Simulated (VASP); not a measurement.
# LiNbO3 (R-3c) in VASP: notebook, part 2 of 2

VASP 6.6.1.

### Step 3. Single point, LDA

Contents of INCAR:

```
PREC = Accurate
ENCUT = 750
EDIFF = 1E-6
ISMEAR = 0
SIGMA = 0.05
LREAL = False
LASPH = True
NELM = 120
ALGO = Normal
ISIF = 2
LWAVE = False
LCHARG = False
NBANDS = 45
GGA_COMPAT = False
```

Contents of KPOINTS:

```
regular mesh
0
Gamma
  6 6 6
```

Contents of POSCAR:

```
LiNbO3
1.0
    2.6874285053      1.5515875710      4.1076448893
   -2.6874285053      1.5515875710      4.1076448893
    0.0000000000     -3.1031751419      4.1076448893
Li Nb O
2 2 6
Direct
    0.2500000000      0.2500000000      0.2500000000
    0.7500000000      0.7500000000      0.7500000000
    0.0000000000      0.0000000000      0.0000000000
    0.5000000000      0.5000000000      0.5000000000
    0.1546890112      0.3453109888      0.7500000000
    0.7500000000      0.1546890112      0.3453109888
    0.3453109888      0.7500000000      0.1546890112
    0.8453109888      0.6546890112      0.2500000000
    0.2500000000      0.8453109888      0.6546890112
    0.6546890112      0.2500000000      0.8453109888
```

Potentials or basis: VASP PAW LDA potentials, release 64 (Li_sv, Nb_sv, O).

Run with:

```
$ cat potpaw_LDA.64/Li_sv/POTCAR potpaw_LDA.64/Nb_sv/POTCAR potpaw_LDA.64/O/POTCAR > POTCAR
$ mpirun -np 1 vasp_std > vasp.out
```

OUTCAR:

```text
PREC = Accurate
   ENCUT = 750
   EDIFF = 1E-6
   ISMEAR = 0
   LREAL = False
   LASPH = True
   NELM = 120
   ISIF = 2

 ion  position               nearest neighbor table
   1  0.250  0.250  0.250-   8 2.18   9 2.18  10 2.18
   2  0.750  0.750  0.750-   5 2.18   6 2.18   7 2.18
   3  0.000  0.000  0.000-   6 1.93   9 1.93   7 1.93  10 1.93   5 1.93   8 1.93
   4  0.500  0.500  0.500-   7 1.93  10 1.93   9 1.93   6 1.93   5 1.93   8 1.93
   5  0.155  0.345  0.750-   3 1.93   4 1.93   2 2.18
   6  0.750  0.155  0.345-   3 1.93   4 1.93   2 2.18
   7  0.345  0.750  0.155-   4 1.93   3 1.93   2 2.18
   8  0.845  0.655  0.250-   3 1.93   4 1.93   1 2.18
   9  0.250  0.845  0.655-   3 1.93   4 1.93   1 2.18
  10  0.655  0.250  0.845-   4 1.93   3 1.93   1 2.18

  LATTYP: Found a trigonal (rhomboedric) cell.
 ALAT       =     5.1480523014
 COS(alpha) =     0.4549731051

  Lattice vectors:

 A1 = (   2.6874285053,   1.5515875710,   4.1076448893)
 A2 = (  -2.6874285053,   1.5515875710,   4.1076448893)
 A3 = (   0.0000000000,  -3.1031751419,   4.1076448893)

Analysis of symmetry for initial positions (statically):
[... 197 lines left out ...]
 Fermi energy:         4.4014789996

 k-point     1 :       0.0000    0.0000    0.0000
  band No.  band energies     occupation
      1     -49.7450      2.00000
      2     -49.7239      2.00000
      3     -38.6055      2.00000
      4     -38.6030      2.00000
      5     -26.3631      2.00000
      6     -26.3631      2.00000
[... 1141 lines left out ...]
     44      13.7891      0.00000
     45      13.8903      0.00000

 [... further k-points ...]
[... 5 lines left out ...]
  --------------------------------------------------------------------------------------
  -------------------------------------------------------------------------------------
  Total        3.0862034      3.0862034     14.6500681      0.0000000      0.0000000      0.0000000
  in kB       48.1146987     48.1146987    228.3983033      0.0000000      0.0000000      0.0000000
  external PRESSURE =     108.2092336 kB  Pullay stress =       0.0000000 kB

 VOLUME and BASIS-vectors are now :
 -----------------------------------------------------------------------------
  energy-cutoff  :      750.00
  volume of cell :      102.77
      direct lattice vectors                 reciprocal lattice vectors
     2.687428505  1.551587571  4.107644889     0.186051461  0.107416861  0.081149501
    -2.687428505  1.551587571  4.107644889    -0.186051461  0.107416861  0.081149501
     0.000000000 -3.103175142  4.107644889     0.000000000 -0.214833722  0.081149501

 POSITION                                       TOTAL-FORCE (eV/Angst)
 -----------------------------------------------------------------------------------
      0.00000      0.00000      3.08073         0.000000      0.000000      0.000000
      0.00000      0.00000      9.24220         0.000000      0.000000      0.000000
      0.00000      0.00000      0.00000         0.000000      0.000000      0.000000
      0.00000      0.00000      6.16147         0.000000      0.000000      0.000000
     -0.51228     -1.55159      5.13456        -0.732478      0.000000     -0.000000
      1.59986      0.33214      5.13456         0.366239     -0.634345      0.000000
     -1.08757      1.21944      5.13456         0.366239      0.634345      0.000000
      0.51228      1.55159      7.18838         0.732478      0.000000      0.000000
     -1.59986     -0.33214      7.18838        -0.366239      0.634345      0.000000
      1.08757     -1.21944      7.18838        -0.366239     -0.634345      0.000000
 -----------------------------------------------------------------------------------
    total drift:                               -0.000000     -0.000000     -0.000000

  FREE ENERGIE OF THE ION-ELECTRON SYSTEM (eV)
  ---------------------------------------------------
  free  energy   TOTEN  =       -86.3997642828 eV

  energy  without entropy=      -86.3997642828  energy(sigma->0) =      -86.39976428
```

OSZICAR:

```text
N       E                     dE             d eps       ncg     rms          rms(c)
DAV:   1     0.994240771774E+03    0.99424E+03   -0.43450E+04  2880   0.209E+03
DAV:   2    -0.141601336339E+01   -0.99566E+03   -0.95711E+03  3518   0.663E+02
DAV:   3    -0.971749286504E+02   -0.95759E+02   -0.94805E+02  4880   0.196E+02
DAV:   4    -0.102704325364E+03   -0.55294E+01   -0.55013E+01  5360   0.372E+01
DAV:   5    -0.103119966673E+03   -0.41564E+00   -0.41524E+00  4448   0.785E+00    0.280E+01
DAV:   6    -0.864920701877E+02    0.16628E+02   -0.73500E+01  4344   0.536E+01    0.936E+00
DAV:   7    -0.864798686202E+02    0.12202E-01   -0.70557E+00  5280   0.154E+01    0.588E+00
DAV:   8    -0.863976986580E+02    0.82170E-01   -0.54014E-01  4512   0.478E+00    0.143E+00
DAV:   9    -0.863988494342E+02   -0.11508E-02   -0.43320E-02  4840   0.117E+00    0.665E-01
DAV:  10    -0.863998133729E+02   -0.96394E-03   -0.10112E-02  4304   0.696E-01    0.664E-02
DAV:  11    -0.863997559749E+02    0.57398E-04   -0.12283E-03  4544   0.285E-01    0.600E-02
DAV:  12    -0.863997664270E+02   -0.10452E-04   -0.14532E-04  4480   0.922E-02    0.102E-02
DAV:  13    -0.863997643717E+02    0.20554E-05   -0.14922E-05  4459   0.351E-02    0.455E-03
DAV:  14    -0.863997642828E+02    0.88827E-07   -0.11858E-06  2144   0.752E-03
   1 F= -.86399764E+02 E0= -.86399764E+02  d E =-.909995E-28
```

It took 8.6 min on 1 thread of Oxide Virtual Turin-like, shared host; peak memory 0.35 GiB.

Results:

```
Free energy            : -86.3998 eV
Pressure               : 10.8 GPa
Largest force          : 0.732 eV/Å
Band gap on the k mesh : 2.27 eV (least direct gap 2.28 eV)
```

Forces on the atoms (eV/Å):
```
Li   0.000  0.000  0.000
Li   0.000  0.000  0.000
Nb   0.000  0.000  0.000
Nb   0.000  0.000  0.000
O   -0.732  0.000  0.000
O    0.366 -0.634  0.000
O    0.366  0.634  0.000
O    0.732  0.000  0.000
O   -0.366  0.634  0.000
O   -0.366 -0.634  0.000
```

Stress tensor (GPa, compression positive):
```
 4.81  0.00  0.00
 0.00  4.81  0.00
 0.00  0.00 22.84
```

Caveat: the cell differs from its parent crystal (atoms shifted along a free coordinate, c/a of the conventional cell at fixed volume 2.2927); the stress differs along the axes, from 5 to 23 GPa. A k mesh can miss the band edges.

### Step 4. Single point, LDA (10.28 Å³/atom, c/a of the conventional cell at fixed volume 2.1163)

Contents of INCAR:

```
SYSTEM = LiNbO3
  ALGO = Normal
  EDIFF = 1E-6
  ENCUT = 750
  GGA = CA
  GGA_COMPAT = .FALSE.
  ISIF = 2
  ISMEAR = 0
  LASPH = .TRUE.
  LCHARG = .TRUE.
  LELF = .TRUE.
  LREAL = .FALSE.
  LVHAR = .TRUE.
  LWAVE = .FALSE.
  NBANDS = 45
  NELM = 120
  PREC = Accurate
  SIGMA = 0.05
```

Contents of KPOINTS:

```
k-points
0
G
  6 6 6
  0 0 0
```

Contents of POSCAR:

```
LiNbO3
1.0
    2.7601133587      1.5935521907      3.8941519341
   -2.7601133587      1.5935521907      3.8941519341
    0.0000000000     -3.1871043813      3.8941519341
Li Nb O
2 2 6
Direct
    0.2500000000      0.2500000000      0.2500000000
    0.7500000000      0.7500000000      0.7500000000
    0.0000000000      0.0000000000      0.0000000000
    0.5000000000      0.5000000000      0.5000000000
    0.1254179676      0.3745820324      0.7500000000
    0.7500000000      0.1254179676      0.3745820324
    0.3745820324      0.7500000000      0.1254179676
    0.8745820324      0.6254179676      0.2500000000
    0.2500000000      0.8745820324      0.6254179676
    0.6254179676      0.2500000000      0.8745820324
```

Run with:

```
$ cat potpaw_LDA.64/Li_sv/POTCAR potpaw_LDA.64/Nb_sv/POTCAR potpaw_LDA.64/O/POTCAR > POTCAR
$ mpirun -np 1 vasp_std > vasp.out
```

Run time: 9.9 min. Hardware: 1 thread of Oxide Virtual Turin-like, shared host; peak memory 0.35 GiB.

It converged, with:

- Free energy: -85.5987 eV
- Pressure: -4.7 GPa
- Largest force: 0.504 eV/Å
- Band gap on the k mesh: 1.46 eV

Forces in eV/Å, atoms in the order of the input:
```
Li   0.000  0.000  0.000
Li   0.000  0.000  0.000
Nb   0.000  0.000  0.000
Nb   0.000  0.000  0.000
O    0.504  0.000  0.000
O   -0.252  0.437  0.000
O   -0.252 -0.437  0.000
O   -0.504  0.000  0.000
O    0.252 -0.437  0.000
O    0.252  0.437  0.000
```

Stress tensor (GPa, compression positive):
```
-17.19   0.00   0.00
  0.00 -17.19   0.00
  0.00   0.00  20.43
```

Levels at points of the mesh, in eV from the valence-band top:
| k point | band 31 | band 32 | band 33 | band 34 | band 35 | band 36 | band 37 | band 38 |
| --- | --- | --- | --- | --- | --- | --- | --- | --- |
| (0.00, 0.00, 0.00) | -0.78 | -0.15 | -0.15 | 0.00 | 1.46 | 2.21 | 2.21 | 4.27 |
| (0.50, 0.00, 0.00) | -0.37 | -0.37 | -0.30 | -0.30 | 3.33 | 3.33 | 3.79 | 3.79 |
| (0.50, 0.50, 0.00) | -1.19 | -0.93 | -0.82 | -0.03 | 1.85 | 2.78 | 3.22 | 4.07 |
| (0.50, 0.50, 0.50) | -0.93 | -0.93 | -0.81 | -0.81 | 2.71 | 2.71 | 3.88 | 3.88 |

Caveat: the cell differs from its parent crystal (c/a of the conventional cell at fixed volume 2.1163); the stress differs along the axes, from -17 to 20 GPa.

### Step 5. The runs side by side

```tsv
cell	gap on the mesh (eV)	pressure (GPa)	largest force (eV/Å)
a = 5.401 Å, angles 56.6°, 10 atoms, atomic positions A	2.52	-3.9	0.51
a = 5.148 Å, angles 62.9°, 10 atoms, atomic positions B	2.27	10.8	0.73
a = 5.032 Å, angles 66.5°, 10 atoms, atomic positions C	1.46	-4.7	0.50
```

Alike in all rows: task single point; level LDA; potentials or basis VASP PAW LDA potentials, release 64 (Li_sv, Nb_sv, O); no spin polarisation; k mesh 6 × 6 × 6; cutoff (eV) 750; smearing gaussian 0.05 eV.

Caveats: the cell stands under tension (at least some runs); the stress differs along the axes, from 5 to 23 GPa (at least some runs); the stress differs along the axes, from -17 to 20 GPa (at least some runs).

Absolute energies hang on the potentials; compare differences alone.
